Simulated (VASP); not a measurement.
# InSb (F-43m) in VASP: electric field gradients with PBE

Aim: the electric field gradients of InSb with PBE.

Program: VASP 6.6.1. These are calculated values, not measurements. Logs are shortened: lines on timing, memory, paths and dates and some standing lists are left out, and cuts for length are marked.

## (1) The cell of the first run

The structure is cubic, space group F-43m (No. 216). Conventional cell: a = 6.633 Å, b = 6.633 Å, c = 6.633 Å, α = 90.00°, β = 90.00°, γ = 90.00°. In (site symmetry -43m) has 4 Sb at 2.87 Å within 3.8 Å. Sb (site symmetry -43m) has 4 In at 2.87 Å within 3.8 Å.

## (2) Electric field gradients, PBE

Contents of INCAR:

```
ALGO = Normal ; EDIFF = 1E-8
ENCUT = 400 ; GGA = PE
GGA_COMPAT = False ; ISIF = 2
ISMEAR = 0 ; LASPH = True
LCHARG = False ; LEFG = True
LREAL = False ; LWAVE = False
NBANDS = 16 ; NELM = 120
PREC = Accurate ; SIGMA = 0.1
```

Contents of KPOINTS:

```
k-points
0
Gamma
  4 4 4
```

Contents of POSCAR:

```
InSb
1.0
    0.0000000000      3.3166107078      3.3166107078
    3.3166107078      0.0000000000      3.3166107078
    3.3166107078      3.3166107078      0.0000000000
In Sb
1 1
Direct
    0.0000000000      0.0000000000      0.0000000000
    0.2500000000      0.2500000000      0.2500000000
```

Potentials or basis: VASP PAW PBE potentials, release 64 (In_d, Sb).

Started as:

```bash
> cat potpaw_PBE.64/In_d/POTCAR potpaw_PBE.64/Sb/POTCAR > POTCAR
> mpirun -np 1 vasp_std > vasp.out
```

OUTCAR:

```text
EDIFF = 1E-8
   ENCUT = 400
   GGA = PE
   ISIF = 2
   ISMEAR = 0
   LASPH = True
   LREAL = False
   NELM = 120
   PREC = Accurate

 ion  position               nearest neighbor table
   1  0.000  0.000  0.000-   2 2.87   2 2.87   2 2.87   2 2.87
   2  0.250  0.250  0.250-   1 2.87   1 2.87   1 2.87   1 2.87

  LATTYP: Found a face centered cubic cell.
 ALAT       =     6.6332214156

  Lattice vectors:

 A1 = (   0.0000000000,   3.3166107078,   3.3166107078)
 A2 = (   3.3166107078,   0.0000000000,   3.3166107078)
 A3 = (   3.3166107078,   3.3166107078,   0.0000000000)

Analysis of symmetry for initial positions (statically):
=====================================================================
 Subroutine PRICEL returns:
 Original cell was already a primitive cell.

 Routine SETGRP: Setting up the symmetry group for a
 face centered cubic supercell.

 Subroutine GETGRP returns: Found 24 space group operations
 (whereof 24 operations were pure point group operations)
 out of a pool of 48 trial point group operations.

The static configuration has the point symmetry T_d .

Analysis of symmetry for dynamics (positions and initial velocities):
=====================================================================
 Subroutine PRICEL returns:
 Original cell was already a primitive cell.

 Routine SETGRP: Setting up the symmetry group for a
 face centered cubic supercell.

 Subroutine GETGRP returns: Found 24 space group operations
 (whereof 24 operations were pure point group operations)
 out of a pool of 48 trial point group operations.

The dynamic configuration has the point symmetry T_d .

 Subroutine INISYM returns: Found 24 space group operations
 (whereof 24 operations are pure point group operations),
 and found     1 'primitive' translations

----------------------------------------------------------------------------------------

                                     Primitive cell

  volume of cell :      72.9648

  direct lattice vectors                    reciprocal lattice vectors
[... 105 lines left out ...]
 maximum number of plane-waves:      1363
 NGX is ok and might be reduce to    32

 number of electron      17.9999998 magnetization

 Free energy of the ion-electron system (eV)
  ---------------------------------------------------
  ext. energy  EPLUGINS =         0.00000000
  ---------------------------------------------------
  free energy    TOTEN  =        -6.81841405 eV

  energy without entropy =       -6.81600370  energy(sigma->0) =       -6.81720887

 E-fermi :   4.4555     XC(G=0):  -8.3612

 val. band max:        4.4250704946   @ k =   0.0000   0.0000   0.0000
 cond. band min:       4.8335102456   @ k =   0.5000   0.0000   0.0000
 fundamental gap:      0.4084397510
 Fermi energy:         4.4555273499

 k-point     1 :       0.0000    0.0000    0.0000
  band No.  band energies     occupation
      1     -10.0736      2.00000
      2     -10.0736      2.00000
      3     -10.0736      2.00000
      4     -10.0079      2.00000
      5     -10.0079      2.00000
      6      -5.8648      2.00000
[... 129 lines left out ...]
      3     -10.0419      2.00000
      4     -10.0147      2.00000
      5     -10.0056      2.00000
      6      -4.1072      2.00000
[... 8 lines left out ...]
     15      13.8528      0.00000
     16      14.6076      0.00000

------------------------ aborting loop because EDIFF is reached ----------------------------------------

  FORCE on cell =-STRESS in cart. coord.  units (eV):
  Direction    XX          YY          ZZ          XY          YZ          ZX
  --------------------------------------------------------------------------------------
  -------------------------------------------------------------------------------------
  Total        0.1955070      0.1955070      0.1955070     -0.0000000      0.0000000     -0.0000000
  in kB        4.2929855      4.2929855      4.2929855     -0.0000000      0.0000000     -0.0000000
  external PRESSURE =       4.2929855 kB  Pullay stress =       0.0000000 kB

 VOLUME and BASIS-vectors are now :
 -----------------------------------------------------------------------------
  energy-cutoff  :      400.00
  volume of cell :       72.96
      direct lattice vectors                 reciprocal lattice vectors
     0.000000000  3.316610708  3.316610708    -0.150756312  0.150756312  0.150756312
     3.316610708  0.000000000  3.316610708     0.150756312 -0.150756312  0.150756312
     3.316610708  3.316610708  0.000000000     0.150756312  0.150756312 -0.150756312

 POSITION                                       TOTAL-FORCE (eV/Angst)
 -----------------------------------------------------------------------------------
      0.00000      0.00000      0.00000         0.000000     -0.000000     -0.000000
      1.65831      1.65831      1.65831        -0.000000      0.000000      0.000000
 -----------------------------------------------------------------------------------
    total drift:                               -0.000000     -0.000000     -0.000000

  FREE ENERGIE OF THE ION-ELECTRON SYSTEM (eV)
  ---------------------------------------------------
  free  energy   TOTEN  =        -6.8184140495 eV

  energy  without entropy=       -6.8160036984  energy(sigma->0) =       -6.81720887

 Electric field gradients (V/A^2)
---------------------------------------------------------------------
 ion       V_xx      V_yy      V_zz      V_xy      V_xz      V_yz
---------------------------------------------------------------------
   1      -0.000    -0.000    -0.000     0.003     0.003     0.003
   2      -0.000     0.000     0.000     0.000     0.000     0.000
---------------------------------------------------------------------

 Electric field gradients after diagonalization (V/A^2)
 (convention: |V_zz| > |V_xx| > |V_yy|)
----------------------------------------------------------------------
 ion       V_xx      V_yy      V_zz     asymmetry (V_yy - V_xx)/ V_zz
----------------------------------------------------------------------
   1      -0.003    -0.003     0.006       0.000
   2      -0.000    -0.000     0.000       0.000
----------------------------------------------------------------------

           NMR quadrupolar parameters

 Cq : quadrupolar parameter    Cq=e*Q*V_zz/h
 eta: asymmetry parameters     (V_yy - V_xx)/ V_zz
 Q  : nuclear electric quadrupole moment in mb (millibarn)
----------------------------------------------------------------------
 ion       Cq(MHz)       eta       Q (mb)
----------------------------------------------------------------------
   1       0.000       0.000       1.000
   2       0.000       0.000       1.000
----------------------------------------------------------------------
```

stdout:

```text
POSCAR found type information on POSCAR InSb
 POSCAR found :  2 types and       2 ions
 scaLAPACK will be used
 LDA part: xc-table for (Slater+PW92), standard interpolation
 POSCAR, INCAR and KPOINTS ok, starting setup
 FFT: planning ... GRIDC
 FFT: planning ... GRID_SOFT
 FFT: planning ... GRID
 WAVECAR not read
 entering main loop
ion   1

ion   2
```

It took 20 s on 1 thread of Intel Xeon 8259CL, shared host; peak memory 0.17 GiB.

What came out:

```yaml
Free_energy: -6.8184 eV
Pressure: 0.4 GPa
Band_gap_on_the_k_mesh: zero (filled and empty bands touch)
Largest_electric_field_gradient_by_atom: under 0.05 V/Å² on every atom
```

Levels at points of the mesh, in eV from the Fermi level:
```csv
k point,band 7,band 8,band 9,band 10,band 11,band 12
"(0.00, 0.00, 0.00)",-0.62,-0.03,-0.03,-0.03,2.91,2.91
"(0.50, 0.00, 0.00)",-5.35,-0.94,-0.94,0.38,3.75,3.75
"(0.50, 0.50, 0.00)",-5.67,-2.08,-2.08,1.32,1.42,7.69
```

Caveat: the k points lie up to 0.41 Å⁻¹ apart; semilocal functionals underestimate gaps, and a narrow one can read as zero; spin-orbit coupling is left out, which moves the levels of the heavy elements.

The gap in the log of VASP goes by the Fermi energy; the results here count the filled bands.